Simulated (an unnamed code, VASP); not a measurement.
**Two plane-wave programs on AgRh**

```xyz
2
Lattice="2.7776 0.0000 0.0000 -1.3888 2.4055 0.0000 0.0000 0.0000 4.8086" Properties=species:S:1:pos:R:3 pbc="T T T"
Ag    0.0000    0.0000    2.4043
Rh    1.3888    0.8018    0.0000
```

Alike in both runs: task single point; functional r2SCAN; k mesh 18 × 18 × 10; occupations gaussian, width 0.1 eV; no spin polarisation.

|  | VASP | unnamed code |
| --- | --- | --- |
| version | VASP 6.6.1 | unnamed code |
| potentials or method | VASP PAW PBE potentials, release 64 (Ag, Rh_pv) | scalar-relativistic, plane waves, PAW |
| plane-wave cutoff (eV) | 520 | 500 |
| valence electrons in the cell | 26 | 36 |

```tsv
	VASP	unnamed code	unnamed code less VASP
gap on the k mesh at the Fermi level (eV)	none	none	-
pressure (GPa)	-6.0	-6.5	-0.49
traceless stress, the component that is largest in VASP (GPa)	0.29	0.42	+0.123
```

VASP's potentials were made for PBE, not for r2SCAN. A gap of «none» marks a metal or a gap that the smearing closes. VASP's potentials hold 26 valence electrons a cell and the unnamed code's 36, so a difference there can come from the potentials and not from the codes.

How long it took:

- unnamed code: 27 s of wall time on 1 thread of an Arm Neoverse V2, started by `dft run input.yaml --threads 1 --pin off --max-ram 2560MiB --backend cpu --events-out ev --progress --plain --runs-dir out`.

Each time is that of a single run on a shared host, so it is rough. A run may also have computed things that aren't shown. The unnamed code was a development build.
